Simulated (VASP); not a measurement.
# LuTa2 (Fd-3m) in VASP: further runs

LuTa2 is run at these levels: PBE; tasks: single point, relaxation of cell and atoms.

Program: VASP 6.6.1. These are calculated values, not measurements. Logs are shortened: lines on timing, memory, paths and dates and some standing lists are left out, and cuts for length are marked.

**1. The cell of the first run**

It takes space group Fd-3m (No. 227, cubic). The conventional cell has a = 7.755 Å, b = 7.755 Å, c = 7.755 Å, α = 90.00°, β = 90.00°, γ = 90.00°. Lu (site symmetry -43m) has 12 Ta at 3.22 Å and 4 Lu at 3.36 Å within 4.2 Å. Ta (site symmetry -3m) has 6 Ta at 2.74 Å and 6 Lu at 3.22 Å within 3.6 Å.

The cell was generated, and may not be a known phase.

**2. Single point, PBE**

Contents of INCAR:

```
ALGO     = Fast           # electronic algorithm
EDIFF    = 1E-6           # SCF threshold, eV
ENCUT    = 520            # plane-wave cutoff, eV
GGA      = PE             # functional
ISIF     = 2              # what is computed and relaxed
ISMEAR   = 0              # smearing method
LASPH    = True           # aspherical terms in the spheres
LCHARG   = False          # write CHGCAR
LREAL    = False          # projectors in reciprocal space
LWAVE    = False          # write WAVECAR
NBANDS   = 56             # bands
NELM     = 60             # most SCF steps
PREC     = Accurate       # precision mode
SIGMA    = 0.1            # smearing width, eV
```

Contents of KPOINTS:

```
k-points
0
Gamma
  4 4 4
```

Contents of POSCAR:

```
LuTa2
1.0
    0.0000000000      3.8774993500      3.8774993500
    3.8774993500      0.0000000000      3.8774993500
    3.8774993500      3.8774993500      0.0000000000
Lu Ta
2 4
Direct
    0.0000000000      0.0000000000      0.0000000000
    0.2500000000      0.2500000000      0.2500000000
    0.6250000000      0.6250000000      0.6250000000
    0.1250000000      0.6250000000      0.6250000000
    0.6250000000      0.1250000000      0.6250000000
    0.6250000000      0.6250000000      0.1250000000
```

Potentials or basis: VASP PAW PBE potentials, release 64 (Lu, Ta_pv).

Started as:

```sh
> cat potpaw_PBE.64/Lu/POTCAR potpaw_PBE.64/Ta_pv/POTCAR > POTCAR
> mpirun -np 1 vasp_std > vasp.out
```

OUTCAR:

```text
EDIFF = 1E-6
   ENCUT = 520
   GGA = PE
   ISIF = 2
   ISMEAR = 0
   LASPH = True
   LREAL = False
   NELM = 60
   PREC = Accurate

 ion  position               nearest neighbor table
   1  0.000  0.000  0.000-   3 3.22   3 3.22   3 3.22   4 3.22   5 3.22   6 3.22   6 3.22   4 3.22
                             5 3.22   5 3.22   4 3.22   6 3.22   2 3.36   2 3.36   2 3.36   2 3.36
   2  0.250  0.250  0.250-   4 3.22   5 3.22   6 3.22   3 3.22   3 3.22   3 3.22   4 3.22   4 3.22
                             6 3.22   5 3.22   5 3.22   6 3.22   1 3.36   1 3.36   1 3.36   1 3.36
   3  0.625  0.625  0.625-   4 2.74   5 2.74   6 2.74   6 2.74   5 2.74   4 2.74   1 3.22   2 3.22
                             1 3.22   2 3.22   1 3.22   2 3.22
   4  0.125  0.625  0.625-   3 2.74   6 2.74   5 2.74   3 2.74   5 2.74   6 2.74   1 3.22   2 3.22
                             2 3.22   1 3.22   2 3.22   1 3.22
   5  0.625  0.125  0.625-   3 2.74   6 2.74   3 2.74   4 2.74   6 2.74   4 2.74   1 3.22   2 3.22
                             1 3.22   2 3.22   1 3.22   2 3.22
   6  0.625  0.625  0.125-   3 2.74   3 2.74   4 2.74   5 2.74   5 2.74   4 2.74   1 3.22   2 3.22
                             1 3.22   2 3.22   1 3.22   2 3.22

  LATTYP: Found a face centered cubic cell.
 ALAT       =     7.7549987000

  Lattice vectors:

 A1 = (   0.0000000000,   3.8774993500,   3.8774993500)
 A2 = (   3.8774993500,   0.0000000000,   3.8774993500)
 A3 = (   3.8774993500,   3.8774993500,   0.0000000000)

Analysis of symmetry for initial positions (statically):
=====================================================================
 Subroutine PRICEL returns:
 Original cell was already a primitive cell.

 Routine SETGRP: Setting up the symmetry group for a
 face centered cubic supercell.

 Subroutine GETGRP returns: Found 48 space group operations
 (whereof 24 operations were pure point group operations)
 out of a pool of 48 trial point group operations.

The static configuration has the point symmetry T_d .
 The point group associated with its full space group is O_h .

Analysis of symmetry for dynamics (positions and initial velocities):
=====================================================================
 Subroutine PRICEL returns:
 Original cell was already a primitive cell.

 Routine SETGRP: Setting up the symmetry group for a
 face centered cubic supercell.

 Subroutine GETGRP returns: Found 48 space group operations
 (whereof 24 operations were pure point group operations)
 out of a pool of 48 trial point group operations.

The dynamic configuration has the point symmetry T_d .
 The point group associated with its full space group is O_h .

 Subroutine INISYM returns: Found 48 space group operations
 (whereof 24 operations are pure point group operations),
 and found     1 'primitive' translations

----------------------------------------------------------------------------------------

                                     Primitive cell

  volume of cell :     116.5964

  direct lattice vectors                    reciprocal lattice vectors
     0.000000000  3.877499350  3.877499350    -0.128949087  0.128949087  0.128949087
     3.877499350  0.000000000  3.877499350     0.128949087 -0.128949087  0.128949087
     3.877499350  3.877499350  0.000000000     0.128949087  0.128949087 -0.128949087

  length of vectors
     5.483612169  5.483612169  5.483612169     0.223346370  0.223346370  0.223346370

  position of ions in fractional coordinates (direct lattice)
     0.000000000  0.000000000  0.000000000
     0.250000000  0.250000000  0.250000000
     0.625000000  0.625000000  0.625000000
     0.125000000  0.625000000  0.625000000
     0.625000000  0.125000000  0.625000000
     0.625000000  0.625000000  0.125000000

  ion indices of the primitive-cell ions
   primitive index   ion index
                 1           1
                 2           2
                 3           3
                 4           4
                 5           5
                 6           6

----------------------------------------------------------------------------------------

 KPOINTS: k-points

Automatic generation of k-mesh.
 Grid dimensions read from file:
 generate k-points for:    4    4    4

 Generating k-lattice:

  Cartesian coordinates                     Fractional coordinates (reciprocal lattice)
    -0.032237272  0.032237272  0.032237272     0.250000000  0.000000000  0.000000000
     0.032237272 -0.032237272  0.032237272     0.000000000  0.250000000  0.000000000
     0.032237272  0.032237272 -0.032237272     0.000000000  0.000000000  0.250000000

  Length of vectors
     0.055836592  0.055836592  0.055836592

  Shift w.r.t. Gamma in fractional coordinates (k-lattice)
     0.000000000  0.000000000  0.000000000

 Subroutine IBZKPT returns following result:
 ===========================================

 Found      8 irreducible k-points:

 Following reciprocal coordinates:
            Coordinates               Weight
  0.000000  0.000000  0.000000      1.000000
  0.250000  0.000000  0.000000      8.000000
  0.500000  0.000000  0.000000      4.000000
  0.250000  0.250000  0.000000      6.000000
  0.500000  0.250000  0.000000     24.000000
 -0.250000  0.250000  0.000000     12.000000
  0.500000  0.500000  0.000000      3.000000
 -0.250000  0.500000  0.250000      6.000000
   k-points           NKPTS =      8   k-points in BZ     NKDIM =      8   number of bands    NBANDS=     56
   number of dos      NEDOS =    301   number of ions     NIONS =      6
   total plane-waves  NPLWV =  74088
   dimension x,y,z NGX =    42 NGY =   42 NGZ =   42
   dimension x,y,z NGXF=    84 NGYF=   84 NGZF=   84
   ions per type =               2   4
   NGX,Y,Z   is equivalent  to a cutoff of  12.73, 12.73, 12.73 a.u.
   NGXF,Y,Z  is equivalent  to a cutoff of  25.47, 25.47, 25.47 a.u.
 SYSTEM =  unknown system
   PREC   = accura    normal or accurate (medium, high low for compatibility)
   ISTART =      0    job   : 0-new  1-cont  2-samecut
   ICHARG =      2    charge: 1-file 2-atom 10-const
   ISPIN  =      1    spin polarized calculation?
   LNONCOLLINEAR =      F non collinear calculations
   LSORBIT =      F    spin-orbit coupling
   LASPH  =      T    aspherical Exc in radial PAW
   ENCUT  =  520.0 eV  38.22 Ry    6.18 a.u.  10.20 10.20 10.20*2*pi/ulx,y,z
   NELM   =     60;   NELMIN=  2; NELMDL= -5     # of ELM steps
   EDIFF  = 0.1E-05   stopping-criterion for ELM
   LREAL  =      F    real-space projection
   EDIFFG = 0.1E-04   stopping-criterion for IOM
   NSW    =      0    number of steps for IOM
   IBRION =     -1    ionic relax: 0-MD 1-quasi-New 2-CG
   NFREE  =      0    steps in history (QN), initial steepest desc. (CG)
   ISIF   =      2    stress and relaxation
   ISYM   =      2    0-nonsym 1-usesym 2-fastsym
   POTIM  = 0.5000    time-step for ionic-motion
   TEBEG  =    0.0;   TEEND  =   0.0 temperature during run
   PSTRESS=    0.0 pullay stress
   NELECT =      94.0000    total number of electrons
   NUPDOWN=      -1.0000    fix difference up-down
   EMIN   =  10.00;   EMAX   =-10.00  energy-range for DOS
   EFERMI =   0.00;   METHOD = LEGACY
   ISMEAR =     0;   SIGMA  =   0.10  broadening in eV -4-tet -1-fermi 0-gaus
   EFERMI_NEDOS =   21; number of points for ismear=-14 and -15
   IALGO  =     68    algorithm
   IMIX   =      4    mixing-type and parameters
     AMIX     =   0.40;   BMIX     =  1.00
     AMIX_MAG =   1.60;   BMIX_MAG =  1.00
  volume/ion in A,a.u.               =      19.43       131.14
  Fermi-wavevector in a.u.,A,eV,Ry     =   1.523663  2.879306 31.586610  2.321550
  Thomas-Fermi vector in A             =   2.632076
   LORBIT       =      0    0 simple, 1 ext, 2 COOP (PROOUT), +10 PAW based schemes
   GGA     = PE    functional components
   LHFCALC =     F    Hartree Fock is set to
   AEXX    =    0.0000 exact exchange contribution
   IVDW    =     0    specifies the selected vdW correction
   LEPSILON=     F    determine dielectric tensor
   LRPA    =     F    only Hartree local field effects (RPA)
 non-spin polarized calculation
 RMM-DIIS sequential band-by-band and
 Gauss-broadening in eV      SIGMA  =   0.10
  energy-cutoff  :      520.00
  volume of cell :      116.60
 maximum number of plane-waves:      3156
 NGX is ok and might be reduce to    42

 number of electron      93.9999983 magnetization

 Free energy of the ion-electron system (eV)
  ---------------------------------------------------
  ext. energy  EPLUGINS =         0.00000000
  ---------------------------------------------------
  free energy    TOTEN  =       -54.18440641 eV

  energy without entropy =      -54.08384504  energy(sigma->0) =      -54.13412572

 E-fermi :   4.5398     XC(G=0): -12.3513

 val. band max:        4.5391373357   @ k =   0.2500   0.0000   0.0000
 cond. band min:       4.5477395999   @ k =   0.5000   0.2500   0.0000
 fundamental gap:      0.0086022641
 Fermi energy:         4.5397558414

 k-point     1 :       0.0000    0.0000    0.0000
  band No.  band energies     occupation
      1     -50.6234      2.00000
      2     -50.5936      2.00000
      3     -30.0863      2.00000
      4     -29.3165      2.00000
      5     -29.3165      2.00000
      6     -29.3165      2.00000
[... 48 lines left out ...]
     55       7.8177      0.00000
     56       8.4067      0.00000

 k-point     2 :       0.2500    0.0000    0.0000
  band No.  band energies     occupation
      1     -50.6203      2.00000
      2     -50.5967      2.00000
      3     -29.9393      2.00000
      4     -29.2578      2.00000
      5     -29.2526      2.00000
      6     -29.2526      2.00000
[... 48 lines left out ...]
     55       7.4185      0.00000
     56       8.2688      0.00000

 k-point     3 :       0.5000    0.0000    0.0000
  band No.  band energies     occupation
      1     -50.6161      2.00000
      2     -50.6010      2.00000
      3     -29.7774      2.00000
      4     -29.2060      2.00000
      5     -29.2060      2.00000
      6     -28.9765      2.00000
[... 48 lines left out ...]
     55       7.7394      0.00000
     56       8.0168      0.00000

 k-point     4 :       0.2500    0.2500    0.0000
  band No.  band energies     occupation
      1     -50.6191      2.00000
      2     -50.5980      2.00000
      3     -29.8730      2.00000
      4     -29.3215      2.00000
      5     -29.1825      2.00000
      6     -29.1825      2.00000
[... 48 lines left out ...]
     55       7.6830      0.00000
     56       8.6325      0.00000

 k-point     5 :       0.5000    0.2500    0.0000
  band No.  band energies     occupation
      1     -50.6139      2.00000
      2     -50.6033      2.00000
      3     -29.6494      2.00000
      4     -29.2717      2.00000
      5     -29.1070      2.00000
      6     -29.0953      2.00000
[... 48 lines left out ...]
     55       7.7037      0.00000
     56       8.6519      0.00000

 k-point     6 :      -0.2500    0.2500    0.0000
  band No.  band energies     occupation
      1     -50.6161      2.00000
      2     -50.6011      2.00000
      3     -29.7421      2.00000
      4     -29.2341      2.00000
      5     -29.1588      2.00000
      6     -29.1413      2.00000
[... 48 lines left out ...]
     55       7.9612      0.00000
     56       8.5485      0.00000

 k-point     7 :       0.5000    0.5000    0.0000
  band No.  band energies     occupation
      1     -50.6086      2.00000
      2     -50.6086      2.00000
      3     -29.4494      2.00000
      4     -29.4494      2.00000
      5     -28.9226      2.00000
      6     -28.9226      2.00000
[... 48 lines left out ...]
     55       8.3399      0.00000
     56       8.3466      0.00000

 k-point     8 :      -0.2500    0.5000    0.2500
  band No.  band energies     occupation
      1     -50.6086      2.00000
      2     -50.6086      2.00000
      3     -29.4107      2.00000
      4     -29.4107      2.00000
      5     -29.0915      2.00000
      6     -29.0915      2.00000
[... 48 lines left out ...]
     55       8.8132      0.00000
     56       8.9311      0.00000

------------------------ aborting loop because EDIFF is reached ----------------------------------------

  FORCE on cell =-STRESS in cart. coord.  units (eV):
  Direction    XX          YY          ZZ          XY          YZ          ZX
  --------------------------------------------------------------------------------------
  -------------------------------------------------------------------------------------
  Total       11.8836764     11.8836764     11.8836764     -0.0000000      0.0000000      0.0000000
  in kB      163.2962466    163.2962466    163.2962466     -0.0000000      0.0000000      0.0000000
  external PRESSURE =     163.2962466 kB  Pullay stress =       0.0000000 kB

 VOLUME and BASIS-vectors are now :
 -----------------------------------------------------------------------------
  energy-cutoff  :      520.00
  volume of cell :      116.60
      direct lattice vectors                 reciprocal lattice vectors
     0.000000000  3.877499350  3.877499350    -0.128949087  0.128949087  0.128949087
     3.877499350  0.000000000  3.877499350     0.128949087 -0.128949087  0.128949087
     3.877499350  3.877499350  0.000000000     0.128949087  0.128949087 -0.128949087

 POSITION                                       TOTAL-FORCE (eV/Angst)
 -----------------------------------------------------------------------------------
      0.00000      0.00000      0.00000        -0.000000     -0.000000     -0.000000
      1.93875      1.93875      1.93875         0.000000      0.000000      0.000000
      4.84687      4.84687      4.84687         0.000000     -0.000000      0.000000
      4.84687      2.90812      2.90812         0.000000     -0.000000      0.000000
      2.90812      4.84687      2.90812         0.000000     -0.000000      0.000000
      2.90812      2.90812      4.84687         0.000000     -0.000000      0.000000
 -----------------------------------------------------------------------------------
    total drift:                               -0.000000     -0.000000      0.000000

  FREE ENERGIE OF THE ION-ELECTRON SYSTEM (eV)
  ---------------------------------------------------
  free  energy   TOTEN  =       -54.1844064144 eV

  energy  without entropy=      -54.0838450353  energy(sigma->0) =      -54.13412572
```

Run time: 4.1 min. Hardware: 1 thread of Intel Xeon Platinum 8488C (Sapphire Rapids), shared host; peak memory 0.28 GiB.

Results:

```yaml
Free_energy: -54.1844 eV
Pressure: 16.3 GPa
Band_gap_on_the_k_mesh: zero (bands 47 and 48 overlap by 1.16 eV)
```

Caveat: the cell stands under pressure; spin-orbit coupling is left out, which moves the levels of the heavy elements.

(Continued in part 2 of 2.)

The gap in the log of VASP goes by the Fermi energy; the results here count the filled bands.